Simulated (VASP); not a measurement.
# BaMo6 (Pm-3m) in VASP: notebook

BaMo6 is run at these levels: PBE; tasks: single point, relaxation of cell and atoms.

All numbers are computed with VASP 6.6.1; they aren't measurements. Logs are shortened: lines on timing, memory, paths and dates and some standing lists are left out, and cuts for length are marked.

**1. The cell of the first run**

It takes space group Pm-3m (No. 221, cubic). Conventional cell: a = 5.975 Å, b = 5.975 Å, c = 5.975 Å, α = 90.00°, β = 90.00°, γ = 90.00°. Ba (site symmetry m-3m) has 24 Mo at 4.36 Å within 5.7 Å. Mo (site symmetry 4mm) has 5 Mo at 2.17 to 2.69 Å within 2.9 Å.

The cell was generated, and may not be a known phase.

**2. Single point, PBE**

File INCAR:

```
PREC = Accurate
ENCUT = 520
EDIFF = 1E-6
ISMEAR = 0
SIGMA = 0.1
LREAL = False
LASPH = True
NELM = 100
ALGO = Normal
ISIF = 2
LWAVE = False
LCHARG = False
GGA = PE
NBANDS = 56
```

File KPOINTS:

```
Automatic mesh
0
Gamma
  4 4 4
```

File POSCAR:

```
BaMo6
1.0
    5.9752121228      0.0000000000      0.0000000000
    0.0000000000      5.9752121228      0.0000000000
    0.0000000000      0.0000000000      5.9752121228
Ba Mo
1 6
Direct
    0.0000000000      0.0000000000      0.0000000000
    0.1816387041      0.5000000000      0.5000000000
    0.5000000000      0.1816387041      0.5000000000
    0.8183612959      0.5000000000      0.5000000000
    0.5000000000      0.8183612959      0.5000000000
    0.5000000000      0.5000000000      0.1816387041
    0.5000000000      0.5000000000      0.8183612959
```

Potentials or basis: VASP PAW PBE potentials, release 64 (Ba_sv, Mo_sv).

Run with:

```console
cat potpaw_PBE.64/Ba_sv/POTCAR potpaw_PBE.64/Mo_sv/POTCAR > POTCAR
mpirun -np 1 vasp_std > vasp.out
```

OUTCAR:

```text
PREC = Accurate
   ENCUT = 520
   EDIFF = 1E-6
   ISMEAR = 0
   LREAL = False
   LASPH = True
   NELM = 100
   ISIF = 2
   GGA = PE

 ion  position               nearest neighbor table
   1  0.000  0.000  0.000-
   2  0.182  0.500  0.500-   4 2.17   3 2.69   5 2.69   6 2.69   7 2.69
   3  0.500  0.182  0.500-   5 2.17   4 2.69   2 2.69   6 2.69   7 2.69
   4  0.818  0.500  0.500-   2 2.17   3 2.69   5 2.69   6 2.69   7 2.69
   5  0.500  0.818  0.500-   3 2.17   2 2.69   4 2.69   6 2.69   7 2.69
   6  0.500  0.500  0.182-   7 2.17   3 2.69   4 2.69   5 2.69   2 2.69
   7  0.500  0.500  0.818-   6 2.17   3 2.69   4 2.69   5 2.69   2 2.69

  LATTYP: Found a simple cubic cell.
 ALAT       =     5.9752121228

  Lattice vectors:

 A1 = (   5.9752121228,   0.0000000000,   0.0000000000)
 A2 = (   0.0000000000,   5.9752121228,   0.0000000000)
 A3 = (   0.0000000000,   0.0000000000,   5.9752121228)

Analysis of symmetry for initial positions (statically):
=====================================================================
 Subroutine PRICEL returns:
 Original cell was already a primitive cell.

 Routine SETGRP: Setting up the symmetry group for a
 simple cubic supercell.

 Subroutine GETGRP returns: Found 48 space group operations
 (whereof 48 operations were pure point group operations)
 out of a pool of 48 trial point group operations.

The static configuration has the point symmetry O_h .

Analysis of symmetry for dynamics (positions and initial velocities):
=====================================================================
 Subroutine PRICEL returns:
 Original cell was already a primitive cell.

 Routine SETGRP: Setting up the symmetry group for a
 simple cubic supercell.

 Subroutine GETGRP returns: Found 48 space group operations
 (whereof 48 operations were pure point group operations)
 out of a pool of 48 trial point group operations.

The dynamic configuration has the point symmetry O_h .

 Subroutine INISYM returns: Found 48 space group operations
 (whereof 48 operations are pure point group operations),
 and found     1 'primitive' translations

----------------------------------------------------------------------------------------

                                     Primitive cell

  volume of cell :     213.3340

  direct lattice vectors                    reciprocal lattice vectors
     5.975212123  0.000000000  0.000000000     0.167358075  0.000000000  0.000000000
     0.000000000  5.975212123  0.000000000     0.000000000  0.167358075  0.000000000
     0.000000000  0.000000000  5.975212123     0.000000000  0.000000000  0.167358075

  length of vectors
     5.975212123  5.975212123  5.975212123     0.167358075  0.167358075  0.167358075

  position of ions in fractional coordinates (direct lattice)
     0.000000000  0.000000000  0.000000000
     0.181638704  0.500000000  0.500000000
     0.500000000  0.181638704  0.500000000
     0.818361296  0.500000000  0.500000000
     0.500000000  0.818361296  0.500000000
     0.500000000  0.500000000  0.181638704
     0.500000000  0.500000000  0.818361296

  ion indices of the primitive-cell ions
   primitive index   ion index
                 1           1
                 2           2
                 3           3
                 4           4
                 5           5
                 6           6
                 7           7

----------------------------------------------------------------------------------------

 KPOINTS: Automatic mesh

Automatic generation of k-mesh.
 Grid dimensions read from file:
 generate k-points for:    4    4    4

 Generating k-lattice:

  Cartesian coordinates                     Fractional coordinates (reciprocal lattice)
     0.041839519  0.000000000  0.000000000     0.250000000  0.000000000  0.000000000
     0.000000000  0.041839519  0.000000000     0.000000000  0.250000000  0.000000000
     0.000000000  0.000000000  0.041839519     0.000000000  0.000000000  0.250000000

  Length of vectors
     0.041839519  0.041839519  0.041839519

  Shift w.r.t. Gamma in fractional coordinates (k-lattice)
     0.000000000  0.000000000  0.000000000

 Subroutine IBZKPT returns following result:
 ===========================================

 Found     10 irreducible k-points:

 Following reciprocal coordinates:
            Coordinates               Weight
  0.000000  0.000000  0.000000      1.000000
  0.250000  0.000000  0.000000      6.000000
  0.500000  0.000000  0.000000      3.000000
  0.250000  0.250000  0.000000     12.000000
  0.500000  0.250000  0.000000     12.000000
  0.500000  0.500000  0.000000      3.000000
  0.250000  0.250000  0.250000      8.000000
  0.500000  0.250000  0.250000     12.000000
  0.500000  0.500000  0.250000      6.000000
  0.500000  0.500000  0.500000      1.000000
   k-points           NKPTS =     10   k-points in BZ     NKDIM =     10   number of bands    NBANDS=     56
   number of dos      NEDOS =    301   number of ions     NIONS =      7
   total plane-waves  NPLWV = 110592
   dimension x,y,z NGX =    48 NGY =   48 NGZ =   48
   dimension x,y,z NGXF=    96 NGYF=   96 NGZF=   96
   ions per type =               1   6
   NGX,Y,Z   is equivalent  to a cutoff of  13.35, 13.35, 13.35 a.u.
   NGXF,Y,Z  is equivalent  to a cutoff of  26.71, 26.71, 26.71 a.u.
 SYSTEM =  unknown system
   PREC   = accura    normal or accurate (medium, high low for compatibility)
   ISTART =      0    job   : 0-new  1-cont  2-samecut
   ICHARG =      2    charge: 1-file 2-atom 10-const
   ISPIN  =      1    spin polarized calculation?
   LNONCOLLINEAR =      F non collinear calculations
   LSORBIT =      F    spin-orbit coupling
   LASPH  =      T    aspherical Exc in radial PAW
   ENCUT  =  520.0 eV  38.22 Ry    6.18 a.u.  11.11 11.11 11.11*2*pi/ulx,y,z
   NELM   =    100;   NELMIN=  2; NELMDL= -5     # of ELM steps
   EDIFF  = 0.1E-05   stopping-criterion for ELM
   LREAL  =      F    real-space projection
   EDIFFG = 0.1E-04   stopping-criterion for IOM
   NSW    =      0    number of steps for IOM
   IBRION =     -1    ionic relax: 0-MD 1-quasi-New 2-CG
   NFREE  =      0    steps in history (QN), initial steepest desc. (CG)
   ISIF   =      2    stress and relaxation
   ISYM   =      2    0-nonsym 1-usesym 2-fastsym
   POTIM  = 0.5000    time-step for ionic-motion
   TEBEG  =    0.0;   TEEND  =   0.0 temperature during run
   PSTRESS=    0.0 pullay stress
   NELECT =      94.0000    total number of electrons
   NUPDOWN=      -1.0000    fix difference up-down
   EMIN   =  10.00;   EMAX   =-10.00  energy-range for DOS
   EFERMI =   0.00;   METHOD = LEGACY
   ISMEAR =     0;   SIGMA  =   0.10  broadening in eV -4-tet -1-fermi 0-gaus
   EFERMI_NEDOS =   21; number of points for ismear=-14 and -15
   IALGO  =     38    algorithm
   IMIX   =      4    mixing-type and parameters
     AMIX     =   0.40;   BMIX     =  1.00
     AMIX_MAG =   1.60;   BMIX_MAG =  1.00
  volume/ion in A,a.u.               =      30.48       205.66
  Fermi-wavevector in a.u.,A,eV,Ry     =   1.245750  2.354126 21.114776  1.551892
  Thomas-Fermi vector in A             =   2.379958
   LORBIT       =      0    0 simple, 1 ext, 2 COOP (PROOUT), +10 PAW based schemes
   GGA     = PE    functional components
   LHFCALC =     F    Hartree Fock is set to
   AEXX    =    0.0000 exact exchange contribution
   IVDW    =     0    specifies the selected vdW correction
   LEPSILON=     F    determine dielectric tensor
   LRPA    =     F    only Hartree local field effects (RPA)
 non-spin polarized calculation
 Gauss-broadening in eV      SIGMA  =   0.10
  energy-cutoff  :      520.00
  volume of cell :      213.33
 maximum number of plane-waves:      5832
 NGX is ok and might be reduce to    48

 number of electron      94.0000008 magnetization

 Free energy of the ion-electron system (eV)
  ---------------------------------------------------
  ext. energy  EPLUGINS =         0.00000000
  ---------------------------------------------------
  free energy    TOTEN  =       -55.53833540 eV

  energy without entropy =      -55.47092405  energy(sigma->0) =      -55.50462972

 E-fermi :   4.3152     XC(G=0):  -9.4195

 val. band max:        4.3103559405   @ k =   0.5000   0.2500   0.0000
 cond. band min:       4.3720260084   @ k =   0.5000   0.5000   0.2500
 fundamental gap:      0.0616700678
 Fermi energy:         4.3151990767

 k-point     1 :       0.0000    0.0000    0.0000
  band No.  band energies     occupation
      1     -56.3397      2.00000
      2     -56.1545      2.00000
      3     -56.1545      2.00000
      4     -55.6381      2.00000
      5     -55.6381      2.00000
      6     -55.6381      2.00000
[... 48 lines left out ...]
     55       6.5009      0.00000
     56       6.5615      0.00000

 k-point     2 :       0.2500    0.0000    0.0000
  band No.  band energies     occupation
      1     -56.3206      2.00000
      2     -56.1800      2.00000
      3     -56.1545      2.00000
      4     -55.6381      2.00000
      5     -55.6381      2.00000
      6     -55.6317      2.00000
[... 48 lines left out ...]
     55       6.7840      0.00000
     56       6.8053      0.00000

 k-point     3 :       0.5000    0.0000    0.0000
  band No.  band energies     occupation
      1     -56.2909      2.00000
      2     -56.2159      2.00000
      3     -56.1545      2.00000
      4     -55.6381      2.00000
      5     -55.6381      2.00000
      6     -55.6256      2.00000
[... 346 lines left out ...]
 k-point     9 :       0.5000    0.5000    0.2500
  band No.  band energies     occupation
      1     -56.2243      2.00000
      2     -56.2158      2.00000
      3     -56.2158      2.00000
      4     -55.7428      2.00000
      5     -55.5941      2.00000
      6     -55.5700      2.00000
[... 48 lines left out ...]
     55       6.8351      0.00000
     56       6.8359      0.00000

 k-point    10 :       0.5000    0.5000    0.5000
  band No.  band energies     occupation
      1     -56.2159      2.00000
      2     -56.2159      2.00000
      3     -56.2159      2.00000
      4     -55.7753      2.00000
      5     -55.5700      2.00000
      6     -55.5700      2.00000
[... 48 lines left out ...]
     55       6.5371      0.00000
     56       6.5371      0.00000

------------------------ aborting loop because EDIFF is reached ----------------------------------------

  FORCE on cell =-STRESS in cart. coord.  units (eV):
  Direction    XX          YY          ZZ          XY          YZ          ZX
  --------------------------------------------------------------------------------------
  -------------------------------------------------------------------------------------
  Total        0.9059666      0.9059666      0.9059666      0.0000000      0.0000000      0.0000000
  in kB        6.8039759      6.8039759      6.8039759      0.0000000      0.0000000      0.0000000
  external PRESSURE =       6.8039759 kB  Pullay stress =       0.0000000 kB

 VOLUME and BASIS-vectors are now :
 -----------------------------------------------------------------------------
  energy-cutoff  :      520.00
  volume of cell :      213.33
      direct lattice vectors                 reciprocal lattice vectors
     5.975212123  0.000000000  0.000000000     0.167358075  0.000000000  0.000000000
     0.000000000  5.975212123  0.000000000     0.000000000  0.167358075  0.000000000
     0.000000000  0.000000000  5.975212123     0.000000000  0.000000000  0.167358075

 POSITION                                       TOTAL-FORCE (eV/Angst)
 -----------------------------------------------------------------------------------
      0.00000      0.00000      0.00000        -0.000000     -0.000000      0.000000
      1.08533      2.98761      2.98761         0.282346     -0.000000     -0.000000
      2.98761      1.08533      2.98761        -0.000000      0.282346      0.000000
      4.88988      2.98761      2.98761        -0.282346      0.000000      0.000000
      2.98761      4.88988      2.98761        -0.000000     -0.282346     -0.000000
      2.98761      2.98761      1.08533        -0.000000     -0.000000      0.282346
      2.98761      2.98761      4.88988         0.000000      0.000000     -0.282346
 -----------------------------------------------------------------------------------
    total drift:                                0.000000      0.000000     -0.000000

  FREE ENERGIE OF THE ION-ELECTRON SYSTEM (eV)
  ---------------------------------------------------
  free  energy   TOTEN  =       -55.5383353969 eV

  energy  without entropy=      -55.4709240497  energy(sigma->0) =      -55.50462972
```

Run time: 1.9 min. Hardware: 1 thread of Intel Xeon Platinum 8259CL at 2.50GHz (Skylake/Cascade Lake), shared host; peak memory 0.36 GiB.

What came out:

```
Free energy            : -55.5383 eV
Pressure               : 0.7 GPa
Largest force          : 0.282 eV/Å
Band gap on the k mesh : zero (bands 47 and 48 overlap by 0.78 eV)
```

Forces in eV/Å, atoms in the order of the input:
```
Ba   0.000  0.000  0.000
Mo   0.282  0.000  0.000
Mo   0.000  0.282  0.000
Mo  -0.282  0.000  0.000
Mo   0.000 -0.282  0.000
Mo   0.000  0.000  0.282
Mo   0.000  0.000 -0.282
```

Levels at points of the mesh, in eV from the Fermi level:
```
           k point  band 44  band 45  band 46  band 47  band 48  band 49  band 50  band 51
(0.00, 0.00, 0.00)    -0.20     0.41     0.41     0.41     0.79     0.79     0.79     0.94
(0.50, 0.00, 0.00)    -0.55    -0.55    -0.17    -0.07    -0.07     0.44     0.44     1.52
(0.50, 0.50, 0.00)    -0.56    -0.50    -0.50    -0.39     0.11     0.11     0.37     0.97
(0.50, 0.50, 0.50)    -0.47    -0.47    -0.37    -0.37    -0.37     0.06     0.06     0.06
```

Caveat: spin-orbit coupling is left out, which moves the levels of the heavy elements.

**3. Relaxation of cell and atoms, PBE**

This run uses another cell than the first one, of 19.25 Å³/atom.

File INCAR:

```
PREC = Accurate ; ENCUT = 600
EDIFF = 1E-6 ; ISMEAR = 0
SIGMA = 0.1 ; LREAL = F
LASPH = T ; NELM = 100
ALGO = Normal ; ISIF = 3
LWAVE = F ; LCHARG = F
GGA = PE ; IBRION = 2
NSW = 90 ; EDIFFG = -0.04
```

File KPOINTS:

```
regular mesh
0
Gamma
  4 4 4
```

File POSCAR:

```
BaMo6
1.0
    5.1266818800      0.0000000000      0.0000000000
    0.0000000000      5.1266818800      0.0000000000
    0.0000000000      0.0000000000      5.1266818800
Ba Mo
1 6
Direct
    0.0000000000      0.0000000000      0.0000000000
    0.1975000100      0.5000000000      0.5000000000
    0.5000000000      0.1975000100      0.5000000000
    0.8024999900      0.5000000000      0.5000000000
    0.5000000000      0.8024999900      0.5000000000
    0.5000000000      0.5000000000      0.1975000100
    0.5000000000      0.5000000000      0.8024999900
```

Potentials or basis: VASP PAW PBE potentials, release 64 (Ba_sv, Mo_sv).

Run with:

```console
cat potpaw_PBE.64/Ba_sv/POTCAR potpaw_PBE.64/Mo_sv/POTCAR > POTCAR
mpirun -np 1 vasp_std > vasp.out
```

Wall time 28 min (1 thread of Intel Xeon Platinum 8259CL at 2.50GHz (Skylake/Cascade Lake), shared host); peak memory 0.31 GiB.

Results (log left out):

* Free energy: -55.5136 eV
* Relaxed volume: 30.62 Å³/atom
* Relaxed cell: a = 5.985 Å, b = 5.985 Å, c = 5.985 Å, α = 90.00°, β = 90.00°, γ = 90.00°
* Space group after relaxing (to 0.1 Å): Pm-3m (No. 221)
* Pressure after relaxing: 0.0 GPa
* Largest force after relaxing: 0.009 eV/Å
* Band gap on the k mesh: zero (bands 47 and 48 overlap by 0.64 eV)

Forces on the atoms (eV/Å):
```
Ba   0.000  0.000  0.000
Mo   0.009  0.000  0.000
Mo   0.000  0.009  0.000
Mo  -0.009  0.000  0.000
Mo   0.000 -0.009  0.000
Mo   0.000  0.000  0.009
Mo   0.000  0.000 -0.009
```

Final structure:
```cif
data_structure
_symmetry_space_group_name_H-M 'P 1'
_symmetry_Int_Tables_number 1
_cell_length_a 5.9849
_cell_length_b 5.9849
_cell_length_c 5.9849
_cell_angle_alpha 90.000
_cell_angle_beta 90.000
_cell_angle_gamma 90.000
_cell_volume 214.37
loop_
_atom_site_label
_atom_site_type_symbol
_atom_site_fract_x
_atom_site_fract_y
_atom_site_fract_z
_atom_site_occupancy
Ba1 Ba 0.00000 0.00000 0.00000 1
Mo1 Mo 0.18356 0.50000 0.50000 1
Mo2 Mo 0.50000 0.18356 0.50000 1
Mo3 Mo 0.81644 0.50000 0.50000 1
Mo4 Mo 0.50000 0.81644 0.50000 1
Mo5 Mo 0.50000 0.50000 0.18356 1
Mo6 Mo 0.50000 0.50000 0.81644 1
```

Levels at points of the mesh, in eV from the Fermi level:
| k point | band 45 | band 46 | band 47 | band 48 | band 49 | band 50 |
| --- | --- | --- | --- | --- | --- | --- |
| (0.00, 0.00, 0.00) | 0.39 | 0.39 | 0.39 | 0.79 | 0.79 | 0.79 |
| (0.50, 0.00, 0.00) | -0.50 | -0.14 | -0.08 | -0.08 | 0.43 | 0.43 |
| (0.50, 0.50, 0.00) | -0.46 | -0.46 | -0.27 | 0.11 | 0.11 | 0.34 |
| (0.50, 0.50, 0.50) | -0.51 | -0.24 | -0.24 | -0.24 | 0.06 | 0.06 |

Caveat: the volume moved by over 15 % at a fixed basis, so the end points are rough; spin-orbit coupling is left out, which moves the levels of the heavy elements.

**4. Single point, PBE**

This run uses another cell than the first one, of 19.25 Å³/atom.

File INCAR:

```
ALGO = Normal
EDIFF = 1E-6
ENCUT = 520
GGA = PE
ISIF = 2
ISMEAR = 0
LASPH = True
LCHARG = True
LELF = True
LREAL = False
LVHAR = True
LWAVE = False
NBANDS = 56
NELM = 100
PREC = Accurate
SIGMA = 0.1
```

File KPOINTS:

```
k-points
0
Gamma
  4 4 4
```

POSCAR is that of step 3.

Run with:

```console
cat potpaw_PBE.64/Ba_sv/POTCAR potpaw_PBE.64/Mo_sv/POTCAR > POTCAR
mpirun -np 1 vasp_std > vasp.out
```

Wall time 86 s (1 thread of Intel Xeon Platinum 8259CL at 2.50GHz (Skylake/Cascade Lake), shared host); peak memory 0.26 GiB.

Results (log left out):

| Property | Result |
| --- | --- |
| Free energy | -37.8454 eV |
| Pressure | 99.0 GPa |
| Largest force | 9.361 eV/Å |
| Band gap on the k mesh | zero (bands 47 and 48 overlap by 0.76 eV) |

Forces in eV/Å, atoms in the order of the input:
```
Ba   0.000  0.000  0.000
Mo  -9.361  0.000  0.000
Mo   0.000 -9.361  0.000
Mo   9.361  0.000  0.000
Mo   0.000  9.361  0.000
Mo   0.000  0.000 -9.361
Mo   0.000  0.000  9.361
```

Levels at points of the mesh, in eV from the Fermi level:
```
           k point  band 44  band 45  band 46  band 47  band 48  band 49  band 50  band 51
(0.00, 0.00, 0.00)     0.12     0.12     0.59     0.59     0.59     0.79     0.79     1.21
(0.50, 0.00, 0.00)    -1.02    -0.61    -0.13    -0.13     0.13     0.13     0.84     1.84
(0.50, 0.50, 0.00)    -0.47    -0.47    -0.26    -0.26    -0.17    -0.04     0.34     1.30
(0.50, 0.50, 0.50)    -1.31    -0.18    -0.18    -0.18     0.43     0.43     0.43     1.29
```

Caveat: atoms lie so close that the PAW spheres overlap strongly, which falsifies energies and pressures; the cell stands under pressure; spin-orbit coupling is left out, which moves the levels of the heavy elements; forces of over 1 eV/Å act on the atoms, so gaps and moduli don't describe the material at rest.

**5. Overview**

```tsv
task	cell	cutoff (eV)	gap on the mesh (eV)	pressure (GPa)	largest force (eV/Å)
single point	a = 5.975 Å, 7 atoms, atomic positions A	520	none	0.7	0.28
relaxation of cell and atoms	relaxed from a = 5.127 Å, 7 atoms, atomic positions B	600	none	0.0	0.01
single point	a = 5.127 Å, 7 atoms, atomic positions B	520	none	99.0	9.36
```

Alike in all rows: level PBE; potentials or basis VASP PAW PBE potentials, release 64 (Ba_sv, Mo_sv); no spin polarisation; k mesh 4 × 4 × 4; smearing gaussian 0.1 eV.

Caveats: spin-orbit coupling is left out, which moves the levels of the heavy elements; the volume moved by over 15 % at a fixed basis, so the end points are rough (at least some runs); atoms lie so close that the PAW spheres overlap strongly, which falsifies energies and pressures (at least some runs); the cell stands under pressure (at least some runs); forces of over 1 eV/Å act on the atoms, so gaps and moduli don't describe the material at rest (at least some runs).

Absolute energies hang on the potentials; compare differences alone.

The gap in the log of VASP goes by the Fermi energy; the results here count the filled bands.